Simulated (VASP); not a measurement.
# Si4HO8 in VASP: relaxation of the atoms with PBE

Aim: the relaxation of the atoms of Si4HO8 with PBE.

Everything below comes from runs of VASP 6.6.1. Logs are shortened: lines on timing, memory, paths and dates and some standing lists are left out, and cuts for length are marked.

## 1. The cell of the first run

The cell holds a sheet with vacuum, 26 atoms: a = 10.640 Å, b = 5.320 Å, c = 18.000 Å, α = 90.00°, β = 90.00°, γ = 120.00°.

## 2. Relaxation of the atoms, PBE

INCAR

```
  PREC = Accurate
  ENCUT = 520
  EDIFF = 1E-6
  ISMEAR = 0
  SIGMA = 0.01
  LREAL = Auto
  LASPH = True
  NELM = 80
  ALGO = Normal
  ISIF = 2
  LWAVE = False
  LCHARG = False
  GGA = PE
  IBRION = 2
  NSW = 100
  EDIFFG = -0.01
  KPAR = 2
```

KPOINTS

```
Automatic mesh
0
Gamma
  2 4 1
```

POSCAR

```
Si4HO8
1.0
   10.6400000000      0.0000000000      0.0000000000
   -2.6600000000      4.6072550000      0.0000000000
    0.0000000000      0.0000000000     18.0000000000
Si O H
8 16 2
Direct
    0.1666670000      0.6666670000      0.6427780000
    0.1666670000      0.6666670000      0.4100000000
    0.3333330000      0.3333330000      0.5900000000
    0.3333330000      0.3333330000      0.4100000000
    0.6666670000      0.6666670000      0.5900000000
    0.6666670000      0.6666670000      0.4100000000
    0.8333330000      0.3333330000      0.5900000000
    0.8333330000      0.3333330000      0.4100000000
    0.1666670000      0.6666670000      0.7333330000
    0.3333330000      0.3333330000      0.5000000000
    0.2500000000      0.0000000000      0.6172220000
    0.2500000000      0.0000000000      0.3827780000
    0.0000000000      0.5000000000      0.6172220000
    0.0000000000      0.5000000000      0.3827780000
    0.2500000000      0.5000000000      0.6172220000
    0.2500000000      0.5000000000      0.3827780000
    0.6666670000      0.6666670000      0.5000000000
    0.8333330000      0.3333330000      0.5000000000
    0.7500000000      0.0000000000      0.6172220000
    0.7500000000      0.0000000000      0.3827780000
    0.5000000000      0.5000000000      0.6172220000
    0.5000000000      0.5000000000      0.3827780000
    0.7500000000      0.5000000000      0.6172220000
    0.7500000000      0.5000000000      0.3827780000
    0.2634230000      0.7291290000      0.7519860000
    0.1666670000      0.6666670000      0.4916670000
```

Potentials or basis: VASP PAW PBE potentials, release 64 (Si, O, H).

Run with:

```sh
$ cat potpaw_PBE.64/Si/POTCAR potpaw_PBE.64/O/POTCAR potpaw_PBE.64/H/POTCAR > POTCAR
$ mpirun -np 4 vasp_std > vasp.out
```

OUTCAR:

```text
PREC = Accurate
   ENCUT = 520
   EDIFF = 1E-6
   ISMEAR = 0
   LREAL = Auto
   LASPH = True
   NELM = 80
   ISIF = 2
   GGA = PE
   IBRION = 2
   NSW = 100
   EDIFFG = -0.01

 ion  position               nearest neighbor table
   1  0.167  0.667  0.643-  11 1.60  15 1.60  13 1.60   9 1.63
   2  0.167  0.667  0.410-  26 1.47  12 1.61  16 1.61  14 1.61   4 3.07   4 3.07   8 3.07
   3  0.333  0.333  0.590-  11 1.61  15 1.61  21 1.61  10 1.62   5 3.07
   4  0.333  0.333  0.410-  12 1.61  16 1.61  22 1.61  10 1.62   2 3.07   2 3.07   6 3.07
   5  0.667  0.667  0.590-  19 1.61  23 1.61  21 1.61  17 1.62   7 3.07   7 3.07   3 3.07
   6  0.667  0.667  0.410-  20 1.61  24 1.61  22 1.61  17 1.62   8 3.07   8 3.07   4 3.07
   7  0.833  0.333  0.590-  19 1.61  23 1.61  13 1.61  18 1.62   5 3.07   5 3.07
   8  0.833  0.333  0.410-  20 1.61  24 1.61  14 1.61  18 1.62   6 3.07   6 3.07   2 3.07
   9  0.167  0.667  0.733-  25 0.97   1 1.63
  10  0.333  0.333  0.500-   3 1.62   4 1.62
  11  0.250  0.000  0.617-   1 1.60   3 1.61
  12  0.250  0.000  0.383-   2 1.61   4 1.61
  13  0.000  0.500  0.617-   1 1.60   7 1.61
  14  0.000  0.500  0.383-   2 1.61   8 1.61
[... 8 lines left out ...]
  23  0.750  0.500  0.617-   5 1.61   7 1.61
  24  0.750  0.500  0.383-   6 1.61   8 1.61
  25  0.263  0.729  0.752-   9 0.97
  26  0.167  0.667  0.492-   2 1.47

  Warning from LATTYP: Monoclinic adjustment (A1->A3, A2->A1, A3->A2)!
  LATTYP: Found a simple orthorhombic cell.
 ALAT       =     5.3199998717
 B/A-ratio  =     1.7320508354
 C/A-ratio  =     3.3834587282

  Lattice vectors:

 A1 = (   2.6600000000,  -4.6072550000,   0.0000000000)
 A2 = (   7.9800000000,   4.6072550000,   0.0000000000)
 A3 = (   0.0000000000,   0.0000000000,  18.0000000000)

Analysis of symmetry for initial positions (statically):
=====================================================================
 Subroutine PRICEL returns:
 Original cell was already a primitive cell.

 Routine SETGRP: Setting up the symmetry group for a
 simple orthorhombic supercell.

 Subroutine GETGRP returns: Found  1 space group operations
 (whereof  1 operations were pure point group operations)
 out of a pool of  8 trial point group operations.

The static configuration has the point symmetry C_1 .

Analysis of symmetry for dynamics (positions and initial velocities):
=====================================================================
 Subroutine PRICEL returns:
 Original cell was already a primitive cell.

 Routine SETGRP: Setting up the symmetry group for a
 simple orthorhombic supercell.

 Subroutine GETGRP returns: Found  1 space group operations
 (whereof  1 operations were pure point group operations)
 out of a pool of  8 trial point group operations.

The dynamic configuration has the point symmetry C_1 .

 Subroutine INISYM returns: Found  1 space group operations
 (whereof  1 operations are pure point group operations),
 and found     1 'primitive' translations

----------------------------------------------------------------------------------------

                                     Primitive cell

  volume of cell :     882.3815

  direct lattice vectors                    reciprocal lattice vectors
    10.640000000  0.000000000  0.000000000     0.093984962  0.054262245  0.000000000
    -2.660000000  4.607255000  0.000000000     0.000000000  0.217048980  0.000000000
     0.000000000  0.000000000 18.000000000     0.000000000  0.000000000  0.055555556

  length of vectors
    10.640000000  5.319999872 18.000000000     0.108524488  0.217048980  0.055555556

  position of ions in fractional coordinates (direct lattice)
     0.166667000  0.666667000  0.642778000
     0.166667000  0.666667000  0.410000000
     0.333333000  0.333333000  0.590000000
     0.333333000  0.333333000  0.410000000
     0.666667000  0.666667000  0.590000000
     0.666667000  0.666667000  0.410000000
[... 18 lines left out ...]
     0.263423000  0.729129000  0.751986000
     0.166667000  0.666667000  0.491667000

  ion indices of the primitive-cell ions
   primitive index   ion index
                 1           1
                 2           2
                 3           3
                 4           4
                 5           5
                 6           6
[... 18 lines left out ...]
                25          25
                26          26

----------------------------------------------------------------------------------------

 KPOINTS: Automatic mesh

Automatic generation of k-mesh.
 Grid dimensions read from file:
 generate k-points for:    2    4    1

 Generating k-lattice:

  Cartesian coordinates                     Fractional coordinates (reciprocal lattice)
     0.046992481  0.027131123  0.000000000     0.500000000  0.000000000  0.000000000
     0.000000000  0.054262245  0.000000000     0.000000000  0.250000000  0.000000000
     0.000000000  0.000000000  0.055555556     0.000000000  0.000000000  1.000000000

  Length of vectors
     0.054262244  0.054262245  0.055555556

  Shift w.r.t. Gamma in fractional coordinates (k-lattice)
     0.000000000  0.000000000  0.000000000

 Subroutine IBZKPT returns following result:
 ===========================================

 Found      6 irreducible k-points:

 Following reciprocal coordinates:
            Coordinates               Weight
  0.000000  0.000000  0.000000      1.000000
  0.500000  0.000000  0.000000      1.000000
  0.000000  0.250000  0.000000      2.000000
  0.500000  0.250000  0.000000      2.000000
  0.000000  0.500000  0.000000      1.000000
  0.500000  0.500000  0.000000      1.000000
   k-points           NKPTS =      6   k-points in BZ     NKDIM =      6   number of bands    NBANDS=     80
   number of dos      NEDOS =    301   number of ions     NIONS =     26
   total plane-waves  NPLWV = 448000
   dimension x,y,z NGX =    80 NGY =   40 NGZ =  140
   dimension x,y,z NGXF=   160 NGYF=   80 NGZF=  280
   ions per type =               8  16   2
   NGX,Y,Z   is equivalent  to a cutoff of  12.50, 12.50, 12.93 a.u.
   NGXF,Y,Z  is equivalent  to a cutoff of  25.00, 25.00, 25.86 a.u.
 SYSTEM =  unknown system
   PREC   = accura    normal or accurate (medium, high low for compatibility)
   ISTART =      0    job   : 0-new  1-cont  2-samecut
   ICHARG =      2    charge: 1-file 2-atom 10-const
   ISPIN  =      1    spin polarized calculation?
   LNONCOLLINEAR =      F non collinear calculations
   LSORBIT =      F    spin-orbit coupling
   LASPH  =      T    aspherical Exc in radial PAW
   ENCUT  =  520.0 eV  38.22 Ry    6.18 a.u.  19.78  9.89 33.47*2*pi/ulx,y,z
   NELM   =     80;   NELMIN=  2; NELMDL= -5     # of ELM steps
   EDIFF  = 0.1E-05   stopping-criterion for ELM
   LREAL  =      T    real-space projection
   EDIFFG = -.1E-01   stopping-criterion for IOM
   NSW    =    100    number of steps for IOM
   IBRION =      2    ionic relax: 0-MD 1-quasi-New 2-CG
   NFREE  =      1    steps in history (QN), initial steepest desc. (CG)
   ISIF   =      2    stress and relaxation
   ISYM   =      2    0-nonsym 1-usesym 2-fastsym
   POTIM  = 0.5000    time-step for ionic-motion
   TEBEG  =    0.0;   TEEND  =   0.0 temperature during run
   PSTRESS=    0.0 pullay stress
   NELECT =     130.0000    total number of electrons
   NUPDOWN=      -1.0000    fix difference up-down
   EMIN   =  10.00;   EMAX   =-10.00  energy-range for DOS
   EFERMI =   0.00;   METHOD = LEGACY
   ISMEAR =     0;   SIGMA  =   0.01  broadening in eV -4-tet -1-fermi 0-gaus
   EFERMI_NEDOS =   21; number of points for ismear=-14 and -15
   IALGO  =     38    algorithm
   IMIX   =      4    mixing-type and parameters
     AMIX     =   0.40;   BMIX     =  1.00
     AMIX_MAG =   1.60;   BMIX_MAG =  1.00
  volume/ion in A,a.u.               =      33.94       229.02
  Fermi-wavevector in a.u.,A,eV,Ry     =   0.864644  1.633940 10.171833  0.747609
  Thomas-Fermi vector in A             =   1.982771
   LORBIT       =      0    0 simple, 1 ext, 2 COOP (PROOUT), +10 PAW based schemes
   GGA     = PE    functional components
   LHFCALC =     F    Hartree Fock is set to
   AEXX    =    0.0000 exact exchange contribution
   IVDW    =     0    specifies the selected vdW correction
   LEPSILON=     F    determine dielectric tensor
   LRPA    =     F    only Hartree local field effects (RPA)
 conjugate gradient relaxation of ions
 non-spin polarized calculation
 Gauss-broadening in eV      SIGMA  =   0.01
  energy-cutoff  :      520.00
  volume of cell :      882.38
 maximum number of plane-waves:     23836
 NGX is ok and might be reduce to    80

--------------------------------------- Ionic step        1  -------------------------------------------

 number of electron     130.0000006 magnetization

 Free energy of the ion-electron system (eV)
  ---------------------------------------------------
  ext. energy  EPLUGINS =         0.00000000
  ---------------------------------------------------
  free energy    TOTEN  =      -194.86831124 eV

  energy without entropy =     -194.86831124  energy(sigma->0) =     -194.86831124

------------------------ aborting loop because EDIFF is reached ----------------------------------------

  FORCE on cell =-STRESS in cart. coord.  units (eV):
  Direction    XX          YY          ZZ          XY          YZ          ZX
  --------------------------------------------------------------------------------------
  -------------------------------------------------------------------------------------
  Total        5.9146095      5.9678099      9.5920613     -0.2156209     -0.2322318     -0.2649220
  in kB       10.7394064     10.8360045     17.4167109     -0.3915120     -0.4216730     -0.4810300
  external PRESSURE =      12.9973739 kB  Pullay stress =       0.0000000 kB
[... 161 lines left out ...]
  FREE ENERGIE OF THE ION-ELECTRON SYSTEM (eV)
  ---------------------------------------------------
  free  energy   TOTEN  =      -195.0174657119 eV

  energy  without entropy=     -195.0174657119  energy(sigma->0) =     -195.01746571

[... ionic steps 4 to 93 ...]

--------------------------------------- Ionic step       94  -------------------------------------------

 number of electron     129.9999987 magnetization

------------------------ aborting loop because EDIFF is reached ----------------------------------------
[... 115 lines left out ...]
--------------------------------------- Ionic step       96  -------------------------------------------

 number of electron     129.9999988 magnetization

 Free energy of the ion-electron system (eV)
  ---------------------------------------------------
  ext. energy  EPLUGINS =         0.00000000
  ---------------------------------------------------
  free energy    TOTEN  =      -195.24247085 eV

  energy without entropy =     -195.24247085  energy(sigma->0) =     -195.24247085

 E-fermi :  -4.4375     XC(G=0):  -3.9271

 val. band max:       -4.5251256930   @ k =   0.0000   0.0000   0.0000
 cond. band min:       1.0670404560   @ k =   0.0000   0.0000   0.0000
 fundamental gap:      5.5921661489
 Fermi energy:        -4.4375273266

 k-point     1 :       0.0000    0.0000    0.0000
  band No.  band energies     occupation
      1     -23.9072      2.00000
      2     -23.5114      2.00000
      3     -23.4344      2.00000
      4     -23.0963      2.00000
      5     -22.9659      2.00000
      6     -22.6249      2.00000
[... 469 lines left out ...]
     76       4.5020      0.00000
     77       4.5025      0.00000
 [bands above 77 left out]

------------------------ aborting loop because EDIFF is reached ----------------------------------------

  FORCE on cell =-STRESS in cart. coord.  units (eV):
  Direction    XX          YY          ZZ          XY          YZ          ZX
  --------------------------------------------------------------------------------------
  -------------------------------------------------------------------------------------
  Total       -2.7806785     -2.9232907     -0.4795927     -0.0102138     -0.0064691     -0.0792239
  in kB       -5.0489955     -5.3079424     -0.8708167     -0.0185457     -0.0117462     -0.1438502
  external PRESSURE =      -3.7425849 kB  Pullay stress =       0.0000000 kB
[... 41 lines left out ...]
  FREE ENERGIE OF THE ION-ELECTRON SYSTEM (eV)
  ---------------------------------------------------
  free  energy   TOTEN  =      -195.2424708477 eV

  energy  without entropy=     -195.2424708477  energy(sigma->0) =     -195.24247085

 reached required accuracy - stopping structural energy minimisation
```

Wall time 76 min (4 MPI ranks of AMD EPYC 9R45 (Zen 5), shared host); peak memory 0.64 GiB.

What came out:

```yaml
Free_energy: -195.2425 eV
Energy_gained_by_relaxing: 14.4 meV/atom
Ionic_steps: 96
Largest_force_after_relaxing: 0.010 eV/Å
Band_gap_on_the_k_mesh: 5.59 eV
```

Forces on the atoms (eV/Å):
```
Si  -0.001  0.000 -0.005
Si   0.003  0.002  0.001
Si  -0.004 -0.002 -0.002
Si  -0.001  0.000  0.003
Si  -0.002 -0.001 -0.003
Si  -0.005 -0.003  0.008
Si  -0.002 -0.001  0.004
Si   0.000  0.001 -0.002
O    0.002  0.001  0.002
O    0.003  0.002 -0.003
O    0.000 -0.001  0.001
O    0.000  0.003  0.002
O    0.003  0.002  0.000
O   -0.003 -0.002  0.001
O    0.001 -0.002  0.000
O    0.003 -0.002  0.001
O    0.001 -0.001 -0.008
O    0.000 -0.001 -0.002
O   -0.002 -0.002  0.000
O    0.001 -0.001 -0.001
O    0.005  0.002  0.003
O    0.004  0.003  0.000
O   -0.001 -0.001 -0.001
O    0.001  0.001 -0.001
H   -0.005  0.004  0.004
H   -0.003 -0.002 -0.002
```

Step by step:
| step | energy change (eV) | largest force (eV/Å) | pressure (GPa) |
| --- | --- | --- | --- |
| 1 | 0.0000 | 1.0589 | 1.30 |
| 4 | -0.2156 | 1.1670 | 0.51 |
| 7 | -0.2842 | 0.3811 | -0.05 |
| 10 | -0.3060 | 0.3074 | -0.16 |
| 13 | -0.3252 | 0.2645 | -0.24 |
| 16 | -0.3331 | 0.2385 | -0.27 |
| 19 | -0.3454 | 0.2135 | -0.30 |
| 22 | -0.3523 | 0.1268 | -0.28 |
| 25 | -0.3577 | 0.2440 | -0.27 |
| 28 | -0.3642 | 0.1037 | -0.27 |
| 31 | -0.3672 | 0.1099 | -0.29 |
| 34 | -0.3687 | 0.0664 | -0.33 |
| 37 | -0.3699 | 0.0429 | -0.34 |
| 40 | -0.3706 | 0.0614 | -0.35 |
| 43 | -0.3716 | 0.0743 | -0.36 |
| 46 | -0.3722 | 0.0655 | -0.36 |
| 49 | -0.3726 | 0.0814 | -0.36 |
| 52 | -0.3730 | 0.0433 | -0.36 |
| 55 | -0.3732 | 0.0176 | -0.36 |
| 58 | -0.3734 | 0.0201 | -0.36 |
| 61 | -0.3735 | 0.0222 | -0.37 |
| 64 | -0.3736 | 0.0162 | -0.38 |
| 67 | -0.3737 | 0.0198 | -0.39 |
| 70 | -0.3737 | 0.0227 | -0.38 |
| 73 | -0.3738 | 0.0170 | -0.38 |
| 76 | -0.3738 | 0.0214 | -0.38 |
| 79 | -0.3739 | 0.0189 | -0.37 |
| 82 | -0.3740 | 0.0189 | -0.37 |
| 85 | -0.3740 | 0.0168 | -0.38 |
| 88 | -0.3741 | 0.0154 | -0.37 |
| 91 | -0.3741 | 0.0165 | -0.38 |
| 94 | -0.3741 | 0.0162 | -0.38 |
| 96 | -0.3742 | 0.0097 | -0.37 |

Final structure:
```yaml
crystal:
  lattice:
    - [10.64000, 0.00000, 0.00000]
    - [-2.66000, 4.60726, 0.00000]
    - [0.00000, 0.00000, 18.00000]
  atoms:
    - { symbol: Si, position: [0.16744, 0.66645, 0.65052] }
    - { symbol: Si, position: [0.16776, 0.66744, 0.40595] }
    - { symbol: Si, position: [0.33053, 0.32957, 0.58892] }
    - { symbol: Si, position: [0.33282, 0.33231, 0.40792] }
    - { symbol: Si, position: [0.66665, 0.66652, 0.58912] }
    - { symbol: Si, position: [0.66757, 0.66743, 0.40916] }
    - { symbol: Si, position: [0.83674, 0.33666, 0.59010] }
    - { symbol: Si, position: [0.83627, 0.33609, 0.40915] }
    - { symbol: O, position: [0.16164, 0.65984, 0.74122] }
    - { symbol: O, position: [0.32628, 0.32538, 0.49851] }
    - { symbol: O, position: [0.25030, 0.99878, 0.61933] }
    - { symbol: O, position: [0.25176, 0.00203, 0.37569] }
    - { symbol: O, position: [0.99974, 0.50024, 0.62314] }
    - { symbol: O, position: [0.00039, 0.50011, 0.37552] }
    - { symbol: O, position: [0.25054, 0.50061, 0.61925] }
    - { symbol: O, position: [0.25165, 0.50045, 0.37584] }
    - { symbol: O, position: [0.66732, 0.66729, 0.49920] }
    - { symbol: O, position: [0.84412, 0.34391, 0.49968] }
    - { symbol: O, position: [0.75012, 0.00056, 0.61902] }
    - { symbol: O, position: [0.75087, 0.00152, 0.37978] }
    - { symbol: O, position: [0.49888, 0.49849, 0.61803] }
    - { symbol: O, position: [0.50077, 0.50052, 0.37960] }
    - { symbol: O, position: [0.75004, 0.49930, 0.61901] }
    - { symbol: O, position: [0.75095, 0.50007, 0.37980] }
    - { symbol: H, position: [0.25132, 0.72667, 0.76845] }
    - { symbol: H, position: [0.16763, 0.66754, 0.48785] }
```
